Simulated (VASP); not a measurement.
# In2Sb3O in VASP: notebook, part 2 of 2

VASP 6.6.1.

### Step 3. Single point, PBE

This run uses another cell than the first one, of 38.25 Å³/atom.

The input, INCAR:

```
PREC     = Accurate       # precision mode
ENCUT    = 600            # plane-wave cutoff, eV
EDIFF    = 1E-6           # SCF threshold, eV
ISMEAR   = 0              # smearing method
SIGMA    = 0.2            # smearing width, eV
LREAL    = False          # projectors in reciprocal space
LASPH    = True           # aspherical terms in the spheres
NELM     = 120            # most SCF steps
ALGO     = Normal         # electronic algorithm
ISIF     = 2              # what is computed and relaxed
LWAVE    = False          # write WAVECAR
LCHARG   = True           # write CHGCAR
GGA      = PE             # functional
LELF     = True           # ELF
LVHAR    = True         
NBANDS   = 32             # bands
GGA_COMPAT= False
```

The input, KPOINTS:

```
Automatic mesh
0
Gamma
  4 4 3
```

The input, POSCAR:

```
In2Sb3O
1.0
    6.1523328714     -0.0000000033      0.0000000000
   -3.0761664329      5.3280765609      0.0000000000
    0.0000000000      0.0000000000      7.0016767356
In Sb O
2 3 1
Direct
    0.0000000000      0.0000000000      0.7162477929
    0.0000000000      0.0000000000      0.2837522071
    0.5000000000      0.0000000000      0.5000000000
    0.0000000000      0.5000000000      0.5000000000
    0.5000000000      0.5000000000      0.5000000000
    0.0000000000      0.0000000000      0.0000000000
```

Potentials or basis: VASP PAW PBE potentials, release 64 (In_d, Sb, O).

Run with:

```console
cat potpaw_PBE.64/In_d/POTCAR potpaw_PBE.64/Sb/POTCAR potpaw_PBE.64/O/POTCAR > POTCAR
mpirun -np 1 vasp_std > vasp.out
```

OUTCAR:

```text
PREC = Accurate
   ENCUT = 600
   EDIFF = 1E-6
   ISMEAR = 0
   LREAL = False
   LASPH = True
   NELM = 120
   ISIF = 2
   GGA = PE

 ion  position               nearest neighbor table
   1  0.000  0.000  0.716-   6 1.99   2 3.03   3 3.43   3 3.43   5 3.43   5 3.43   4 3.43   4 3.43
                             2 3.97
   2  0.000  0.000  0.284-   6 1.99   1 3.03   3 3.43   3 3.43   5 3.43   5 3.43   4 3.43   4 3.43
                             1 3.97
   3  0.500  0.000  0.500-   4 3.08   4 3.08   5 3.08   5 3.08   1 3.43   1 3.43   2 3.43   2 3.43

   4  0.000  0.500  0.500-   5 3.08   5 3.08   3 3.08   3 3.08   1 3.43   2 3.43   1 3.43   2 3.43

   5  0.500  0.500  0.500-   4 3.08   4 3.08   3 3.08   3 3.08   1 3.43   2 3.43   1 3.43   2 3.43

   6  0.000  0.000  0.000-   1 1.99   2 1.99

  LATTYP: Found a hexagonal cell.
 ALAT       =     6.1523328714
 C/A-ratio  =     1.1380523262

  Lattice vectors:

 A1 = (   6.1523328714,  -0.0000000033,   0.0000000000)
 A2 = (  -3.0761664329,   5.3280765609,   0.0000000000)
 A3 = (   0.0000000000,   0.0000000000,   7.0016767356)

Analysis of symmetry for initial positions (statically):
=====================================================================
 Subroutine PRICEL returns:
 Original cell was already a primitive cell.

 Routine SETGRP: Setting up the symmetry group for a
 hexagonal supercell.

 Subroutine GETGRP returns: Found 24 space group operations
 (whereof 24 operations were pure point group operations)
 out of a pool of 24 trial point group operations.

The static configuration has the point symmetry D_6h.

Analysis of symmetry for dynamics (positions and initial velocities):
=====================================================================
 Subroutine PRICEL returns:
 Original cell was already a primitive cell.

 Routine SETGRP: Setting up the symmetry group for a
 hexagonal supercell.

 Subroutine GETGRP returns: Found 24 space group operations
 (whereof 24 operations were pure point group operations)
 out of a pool of 24 trial point group operations.

The dynamic configuration has the point symmetry D_6h.

 Subroutine INISYM returns: Found 24 space group operations
 (whereof 24 operations are pure point group operations),
 and found     1 'primitive' translations

----------------------------------------------------------------------------------------

                                     Primitive cell

  volume of cell :     229.5157

  direct lattice vectors                    reciprocal lattice vectors
     6.152332871 -0.000000003  0.000000000     0.162539970  0.093842495  0.000000000
    -3.076166433  5.328076561  0.000000000     0.000000000  0.187684991  0.000000000
     0.000000000  0.000000000  7.001676736     0.000000000  0.000000000  0.142822932

  length of vectors
     6.152332871  6.152332871  7.001676736     0.187684991  0.187684991  0.142822932

  position of ions in fractional coordinates (direct lattice)
     0.000000000  0.000000000  0.716247793
     0.000000000  0.000000000  0.283752207
     0.500000000  0.000000000  0.500000000
     0.000000000  0.500000000  0.500000000
     0.500000000  0.500000000  0.500000000
[... 35 lines left out ...]
 Found      8 irreducible k-points:

 Following reciprocal coordinates:
            Coordinates               Weight
  0.000000  0.000000  0.000000      1.000000
  0.250000  0.000000  0.000000      6.000000
  0.500000  0.000000  0.000000      3.000000
  0.250000  0.250000  0.000000      6.000000
  0.000000  0.000000  0.333333      2.000000
  0.250000  0.000000  0.333333     12.000000
  0.500000  0.000000  0.333333      6.000000
  0.250000  0.250000  0.333333     12.000000
   k-points           NKPTS =      8   k-points in BZ     NKDIM =      8   number of bands    NBANDS=     32
   number of dos      NEDOS =    301   number of ions     NIONS =      6
   total plane-waves  NPLWV = 140000
   dimension x,y,z NGX =    50 NGY =   50 NGZ =   56
   dimension x,y,z NGXF=   100 NGYF=  100 NGZF=  112
   ions per type =               2   3   1
   NGX,Y,Z   is equivalent  to a cutoff of  13.51, 13.51, 13.30 a.u.
   NGXF,Y,Z  is equivalent  to a cutoff of  27.02, 27.02, 26.59 a.u.
 SYSTEM =  unknown system
   PREC   = accura    normal or accurate (medium, high low for compatibility)
   ISTART =      0    job   : 0-new  1-cont  2-samecut
   ICHARG =      2    charge: 1-file 2-atom 10-const
   ISPIN  =      1    spin polarized calculation?
   LNONCOLLINEAR =      F non collinear calculations
   LSORBIT =      F    spin-orbit coupling
   LASPH  =      T    aspherical Exc in radial PAW
   ENCUT  =  600.0 eV  44.10 Ry    6.64 a.u.  12.29 12.29 13.98*2*pi/ulx,y,z
   NELM   =    120;   NELMIN=  2; NELMDL= -5     # of ELM steps
   EDIFF  = 0.1E-05   stopping-criterion for ELM
   LREAL  =      F    real-space projection
   EDIFFG = 0.1E-04   stopping-criterion for IOM
   NSW    =      0    number of steps for IOM
   IBRION =     -1    ionic relax: 0-MD 1-quasi-New 2-CG
   NFREE  =      0    steps in history (QN), initial steepest desc. (CG)
   ISIF   =      2    stress and relaxation
   ISYM   =      2    0-nonsym 1-usesym 2-fastsym
   POTIM  = 0.5000    time-step for ionic-motion
   TEBEG  =    0.0;   TEEND  =   0.0 temperature during run
   PSTRESS=    0.0 pullay stress
   NELECT =      47.0000    total number of electrons
   NUPDOWN=      -1.0000    fix difference up-down
   EMIN   =  10.00;   EMAX   =-10.00  energy-range for DOS
   EFERMI =   0.00;   METHOD = LEGACY
   ISMEAR =     0;   SIGMA  =   0.20  broadening in eV -4-tet -1-fermi 0-gaus
   EFERMI_NEDOS =   21; number of points for ismear=-14 and -15
   IALGO  =     38    algorithm
   IMIX   =      4    mixing-type and parameters
     AMIX     =   0.40;   BMIX     =  1.00
     AMIX_MAG =   1.60;   BMIX_MAG =  1.00
  volume/ion in A,a.u.               =      38.25       258.14
  Fermi-wavevector in a.u.,A,eV,Ry     =   0.964947  1.823485 12.668686  0.931122
  Thomas-Fermi vector in A             =   2.094622
   LORBIT       =      0    0 simple, 1 ext, 2 COOP (PROOUT), +10 PAW based schemes
   GGA     = PE    functional components
   LHFCALC =     F    Hartree Fock is set to
   AEXX    =    0.0000 exact exchange contribution
   IVDW    =     0    specifies the selected vdW correction
   LEPSILON=     F    determine dielectric tensor
   LRPA    =     F    only Hartree local field effects (RPA)
 non-spin polarized calculation
 Gauss-broadening in eV      SIGMA  =   0.20
  energy-cutoff  :      600.00
  volume of cell :      229.52
 maximum number of plane-waves:      7707
 NGX is ok and might be reduce to    50
   NGX = 25   NGY = 25   NGZ = 27

 number of electron      47.0000010 magnetization

 Free energy of the ion-electron system (eV)
  ---------------------------------------------------
  ext. energy  EPLUGINS =         0.00000000
  ---------------------------------------------------
  free energy    TOTEN  =       -22.24596975 eV

  energy without entropy =      -22.17826197  energy(sigma->0) =      -22.21211586

 E-fermi :   2.7615     XC(G=0):  -7.4134

 val. band max:        2.6148227028   @ k =   0.5000   0.0000   0.0000
 cond. band min:       2.7876508426   @ k =   0.5000   0.0000   0.3333
 fundamental gap:      0.1728281398
 Fermi energy:         2.7614528857

 k-point     1 :       0.0000    0.0000    0.0000
  band No.  band energies     occupation
      1     -15.1608      2.00000
      2     -11.5805      2.00000
      3     -11.5805      2.00000
      4     -11.5783      2.00000
      5     -11.5537      2.00000
      6     -11.5537      2.00000
[... 269 lines left out ...]
     31       7.1001      0.00000
     32       7.2085      0.00000

------------------------ aborting loop because EDIFF is reached ----------------------------------------

  FORCE on cell =-STRESS in cart. coord.  units (eV):
  Direction    XX          YY          ZZ          XY          YZ          ZX
  --------------------------------------------------------------------------------------
  -------------------------------------------------------------------------------------
  Total        0.5827790      0.5827790      0.8843354     -0.0000000      0.0000000      0.0000000
  in kB        4.0681986      4.0681986      6.1732695     -0.0000000      0.0000000      0.0000000
  external PRESSURE =       4.7698889 kB  Pullay stress =       0.0000000 kB

 VOLUME and BASIS-vectors are now :
 -----------------------------------------------------------------------------
  energy-cutoff  :      600.00
  volume of cell :      229.52
      direct lattice vectors                 reciprocal lattice vectors
     6.152332871 -0.000000003  0.000000000     0.162539970  0.093842495  0.000000000
    -3.076166433  5.328076561  0.000000000     0.000000000  0.187684991  0.000000000
     0.000000000  0.000000000  7.001676736     0.000000000  0.000000000  0.142822932

 POSITION                                       TOTAL-FORCE (eV/Angst)
 -----------------------------------------------------------------------------------
      0.00000      0.00000      5.01494         0.000000      0.000000     -0.057540
      0.00000      0.00000      1.98674        -0.000000     -0.000000      0.057540
      3.07617     -0.00000      3.50084         0.000000      0.000000      0.000000
     -1.53808      2.66404      3.50084         0.000000      0.000000      0.000000
      1.53808      2.66404      3.50084         0.000000      0.000000      0.000000
      0.00000      0.00000      0.00000         0.000000      0.000000      0.000000
 -----------------------------------------------------------------------------------
    total drift:                                0.000000      0.000000      0.000000

  FREE ENERGIE OF THE ION-ELECTRON SYSTEM (eV)
  ---------------------------------------------------
  free  energy   TOTEN  =       -22.2459697471 eV

  energy  without entropy=      -22.1782619665  energy(sigma->0) =      -22.21211586
```

Run time: 80 s. Hardware: 1 thread of Intel Xeon 8481C, shared host; peak memory 0.4 GiB.

What came out:

```
Free energy            : -22.2460 eV
Pressure               : 0.5 GPa
Largest force          : 0.058 eV/Å
Band gap on the k mesh : zero (an odd number of electrons rules out a gap without spin polarisation)
```

Forces in eV/Å, atoms in the order of the input:
```
In   0.000  0.000 -0.058
In   0.000  0.000  0.058
Sb   0.000  0.000  0.000
Sb   0.000  0.000  0.000
Sb   0.000  0.000  0.000
O    0.000  0.000  0.000
```

Caveat: spin-orbit coupling is left out, which moves the levels of the heavy elements; an odd number of electrons without spin polarisation forces a metal; a magnetic or distorted state may lie lower.

### Step 4. Single point, PBE

This run uses another cell than the first one, of 28.41 Å³/atom.

The input, INCAR:

```
SYSTEM = In2Sb3O
  PREC = Accurate
  ENCUT = 600
  EDIFF = 1E-6
  ISMEAR = 0
  SIGMA = 0.2
  LREAL = .False.
  LASPH = .True.
  NELM = 120
  ALGO = Normal
  ISIF = 2
  LWAVE = .False.
  LCHARG = .False.
  GGA = PE
  NBANDS = 32
  GGA_COMPAT = .False.
```

The input, KPOINTS:

```
Automatic mesh
0
Gamma
  3 3 4
  0 0 0
```

The input, POSCAR:

```
In2Sb3O
1.0
    5.9099592233      0.0000000000      0.0000000000
   -2.9549796117      5.1181748227      0.0000000000
    0.0000000000      0.0000000000      5.6356803142
In Sb O
2 3 1
Direct
    0.3333333333      0.6666666667      0.0000000000
    0.6666666667      0.3333333333      0.0000000000
    0.5000000000      0.0000000000      0.5000000000
    0.5000000000      0.5000000000      0.5000000000
    0.0000000000      0.5000000000      0.5000000000
    0.0000000000      0.0000000000      0.0000000000
```

Run with:

```console
cat potpaw_PBE.64/In_d/POTCAR potpaw_PBE.64/Sb/POTCAR potpaw_PBE.64/O/POTCAR > POTCAR
mpirun -np 1 vasp_std > vasp.out
```

It took 80 s on 1 thread of Intel Xeon 8481C, shared host; peak memory 0.35 GiB.

The run converged. Its results:

```yaml
Free_energy: -20.2142 eV
Pressure: 0.2 GPa
Band_gap_on_the_k_mesh: zero (an odd number of electrons rules out a gap without spin polarisation)
```

Stress tensor (GPa, compression positive):
```
0.00 0.00 0.00
0.00 0.00 0.00
0.00 0.00 0.75
```

Levels at points of the mesh, in eV from the Fermi level:
```
           k point  band 20  band 21  band 22  band 23  band 24  band 25  band 26  band 27  band 28  band 29
(0.00, 0.00, 0.00)    -0.92    -0.48    -0.48    -0.18     0.31     0.31     1.29     1.38     1.38     3.73
(0.00, 0.00, 0.50)    -1.61    -1.61    -0.79    -0.79    -0.42     0.87     2.29     4.00     4.00     4.36
```

Caveat: the k points lie up to 0.41 Å⁻¹ apart, too coarse for converged energies and pressures of a metal; spin-orbit coupling is left out, which moves the levels of the heavy elements; an odd number of electrons without spin polarisation forces a metal; a magnetic or distorted state may lie lower.

### Step 5. Overview

```tsv
cell	k mesh	gap on the mesh (eV)	pressure (GPa)	largest force (eV/Å)
a = 5.855, b = 5.855, c = 5.847 Å, angles 90.0, 90.0, 120.0°, 6 atoms, atomic positions A	3 × 3 × 3	none	0.2	0.01
a = 6.152, b = 6.152, c = 7.002 Å, angles 90.0, 90.0, 120.0°, 6 atoms, atomic positions B	4 × 4 × 3	none	0.5	0.06
a = 5.910, b = 5.910, c = 5.636 Å, angles 90.0, 90.0, 120.0°, 6 atoms, atomic positions C	3 × 3 × 4	none	0.2	-
```

Alike in all rows: task single point; level PBE; potentials or basis VASP PAW PBE potentials, release 64 (In_d, Sb, O); no spin polarisation; cutoff (eV) 600; smearing gaussian 0.2 eV.

Caveats: some runs use coarse meshes; spin-orbit coupling is left out, which moves the levels of the heavy elements; an odd number of electrons without spin polarisation forces a metal; a magnetic or distorted state may lie lower.

Total energies depend on the potentials used, so only differences within one code and one set of settings carry meaning.

The gap in the log of VASP goes by the Fermi energy; the results here count the filled bands.